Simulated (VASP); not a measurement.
# C in VASP: a series of runs, part 2 of 2

VASP 6.6.1. The steps go on from the part before.

## Step 3: Single point, PBE+D3(BJ)

This run uses another cell than the first one.

INCAR

```
PREC     = Accurate       # precision mode
ENCUT    = 520            # plane-wave cutoff, eV
EDIFF    = 1E-6           # SCF threshold, eV
ISMEAR   = 0              # smearing method
SIGMA    = 0.1            # smearing width, eV
LREAL    = F              # projectors in reciprocal space
LASPH    = T              # aspherical terms in the spheres
NELM     = 120            # most SCF steps
ALGO     = Normal         # electronic algorithm
ISIF     = 2              # what is computed and relaxed
LWAVE    = F              # write WAVECAR
LCHARG   = F              # write CHGCAR
LDIPOL   = T            
IDIPOL   = 3            
DIPOL    = 0.5 0.5 0.500
GGA      = PE             # functional
IVDW     = 12             # dispersion correction
NBANDS   = 11             # bands
GGA_COMPAT= F            
NELMDL   = -8
```

KPOINTS

```
regular mesh
0
Gamma
  21 21 1
```

POSCAR

```
C
1.0
    2.6000000000      0.0000000000      0.0000000000
   -1.3000000000      2.2516660498      0.0000000000
    0.0000000000      0.0000000000     28.0000000000
C
2
Direct
    0.3333333333      0.6666666667      0.5051071429
    0.6666666667      0.3333333333      0.4948928571
```

Potentials or basis: VASP PAW PBE potentials, release 64 (C).

Launch:

```sh
$ cat potpaw_PBE.64/C/POTCAR > POTCAR
$ mpirun -np 1 vasp_std > vasp.out
```

OUTCAR:

```text
PREC = Accurate
   ENCUT = 520
   EDIFF = 1E-6
   ISMEAR = 0
   LREAL = F
   LASPH = T
   NELM = 120
   ISIF = 2
   GGA = PE
   IVDW = 12
   NELMDL = -8
 IVDW          = 12

 ion  position               nearest neighbor table
   1  0.333  0.667  0.505-   2 1.53   2 1.53   2 1.53
   2  0.667  0.333  0.495-   1 1.53   1 1.53   1 1.53

  LATTYP: Found a hexagonal cell.
 ALAT       =     2.6000000000
 C/A-ratio  =    10.7692307692

  Lattice vectors:

 A1 = (   2.6000000000,   0.0000000000,   0.0000000000)
 A2 = (  -1.3000000000,   2.2516660498,   0.0000000000)
 A3 = (   0.0000000000,   0.0000000000,  28.0000000000)

Analysis of symmetry for initial positions (statically):
=====================================================================
 Subroutine PRICEL returns:
 Original cell was already a primitive cell.

 Routine SETGRP: Setting up the symmetry group for a
 hexagonal supercell.

 Subroutine GETGRP returns: Found 12 space group operations
 (whereof 12 operations were pure point group operations)
 out of a pool of 24 trial point group operations.

[... 181 lines left out ...]
      8       1.4290      0.00000
      9       1.5729      0.00000
     10       2.4461      0.00000
     11       2.5384      0.00000
[... 309 lines left out ...]
 k-point    24 :       0.1905    0.0952    0.0000
  band No.  band energies     occupation
      1     -20.3799      2.00000
      2     -10.2256      2.00000
      3      -8.6738      2.00000
      4      -8.3299      2.00000
      5       0.3771      0.00000
      6       2.6167      0.00000
      7       2.6639      0.00000
      8       2.9615      0.00000
      9       3.2972      0.00000
     10       3.6294      0.00000
     11       4.1206      0.00000

 [... further k-points ...]

------------------------ aborting loop because EDIFF is reached ----------------------------------------

 vacuum level on the upper side and lower side of the slab       (xc-potential included)        -0.009        -0.009

 Edisp (eV)   -0.16542

 E8    (eV) :    -0.0519

  FORCE on cell =-STRESS in cart. coord.  units (eV):
  Direction    XX          YY          ZZ          XY          YZ          ZX
  --------------------------------------------------------------------------------------
  -------------------------------------------------------------------------------------
  Total      -5.91084    -5.91084    -1.33150     0.00000     0.00000     0.00000
  in kB     -57.77293   -57.77293   -13.01415     0.00000     0.00000     0.00000
  external pressure =      -42.85 kB  Pullay stress =        0.00 kB

 VOLUME and BASIS-vectors are now :
 -----------------------------------------------------------------------------
  energy-cutoff  :      520.00
  volume of cell :      163.92
      direct lattice vectors                 reciprocal lattice vectors
     2.600000000  0.000000000  0.000000000     0.384615385  0.222057796  0.000000000
    -1.300000000  2.251666050  0.000000000     0.000000000  0.444115592  0.000000000
     0.000000000  0.000000000 28.000000000     0.000000000  0.000000000  0.035714286

 POSITION                                       TOTAL-FORCE (eV/Angst)
 -----------------------------------------------------------------------------------
     -0.00000      1.50111     14.14300         0.000000     -0.000000     -4.622386
      1.30000      0.75056     13.85700        -0.000000      0.000000      4.622386
 -----------------------------------------------------------------------------------
    total drift:                                0.000000     -0.000000      0.000000

  FREE ENERGIE OF THE ION-ELECTRON SYSTEM (eV)
  ---------------------------------------------------
  free  energy   TOTEN  =       -17.6143451463 eV

  energy  without entropy=      -17.6138334098  energy(sigma->0) =      -17.61408928

 vacuum level on the upper side and lower side of the slab         1.006         1.006
```

stdout:

```text
POSCAR found type information on POSCAR C
 POSCAR found :  1 types and       2 ions
 scaLAPACK will be used
 LDA part: xc-table for (Slater+PW92), standard interpolation
 POSCAR, INCAR and KPOINTS ok, starting setup
 FFT: planning ... GRIDC
 FFT: planning ... GRID_SOFT
 FFT: planning ... GRID
 WAVECAR not read
 entering main loop
```

Run time: 1.8 min. Hardware: 1 thread of Intel Xeon 8481C, shared host; peak memory 0.3 GiB.

Results:

* Free energy: -17.6143 eV
* Largest force: 4.622 eV/Å
* Band gap on the k mesh: zero (filled and empty bands touch)
* Dispersion energy per atom: -0.083 eV

Forces on the atoms (eV/Å):
```
C    0.000  0.000 -4.622
C    0.000  0.000  4.622
```

## Step 4: Single point, PBE+D3(BJ)

INCAR

```
PREC     = Accurate       # precision mode
ENCUT    = 520            # plane-wave cutoff, eV
EDIFF    = 1E-6           # SCF threshold, eV
ISMEAR   = 0              # smearing method
SIGMA    = 0.1            # smearing width, eV
LREAL    = False          # projectors in reciprocal space
LASPH    = True           # aspherical terms in the spheres
NELM     = 120            # most SCF steps
ALGO     = Normal         # electronic algorithm
ISIF     = 2              # what is computed and relaxed
LWAVE    = False          # write WAVECAR
LCHARG   = True           # write CHGCAR
LDIPOL   = True         
IDIPOL   = 3            
DIPOL    = 0.5 0.5 0.500
GGA      = PE             # functional
IVDW     = 12             # dispersion correction
LELF     = True           # ELF
LVHAR    = True         
LVACPOTAV= True         
NBANDS   = 11             # bands
GGA_COMPAT= False        
NELMDL   = -8
```

KPOINTS is that of step 3.

POSCAR

```
C
1.0
    2.5360000000      0.0000000000      0.0000000000
   -1.2680000000      2.1962404240      0.0000000000
    0.0000000000      0.0000000000     28.0000000000
C
2
Direct
    0.3333333333      0.6666666667      0.5127500000
    0.6666666667      0.3333333333      0.4872500000
```

Launch:

```sh
$ cat potpaw_PBE.64/C/POTCAR > POTCAR
$ mpirun -np 1 vasp_std > vasp.out
```

Wall time 1.9 min (1 thread of Intel Xeon 8481C, shared host); peak memory 0.3 GiB.

Results (log left out):

| Quantity | Value |
| --- | --- |
| Free energy | -14.3589 eV |
| Largest force | 10.495 eV/Å |
| Band gap on the k mesh | zero (bands 4 and 5 overlap by 0.94 eV) |
| Dispersion energy per atom | -0.086 eV |
| Work function of the upper face | 4.89 eV |
| Work function of the lower face | 4.89 eV |

Forces in eV/Å, atoms in the order of the input:
```
C     0.000   0.000 -10.495
C     0.000   0.000  10.495
```

Levels at points of the mesh, in eV from the Fermi level:
```csv
k point,band 1,band 2,band 3,band 4,band 5,band 6,band 7,band 8,band 9
"(0.00, 0.00, 0.00)",-17.14,-6.55,0.40,0.40,0.75,4.69,4.86,5.18,5.33
```

## Step 5: Summary

```csv
cell,gap on the mesh (eV),largest force (eV/Å)
"a = 2.536, b = 2.536, c = 28.000 Å, angles 90.0, 90.0, 120.0°, 2 atoms, atomic positions A",none,7.14
"a = 2.600, b = 2.600, c = 28.000 Å, angles 90.0, 90.0, 120.0°, 2 atoms, atomic positions B",none,4.62
"a = 2.536, b = 2.536, c = 28.000 Å, angles 90.0, 90.0, 120.0°, 2 atoms, atomic positions C",none,10.49
```

Alike in all rows: task single point; level PBE+D3(BJ); potentials or basis VASP PAW PBE potentials, release 64 (C); no spin polarisation; k mesh 21 × 21 × 1; cutoff (eV) 520; smearing gaussian 0.1 eV.

Absolute energies hang on the potentials; compare differences alone.
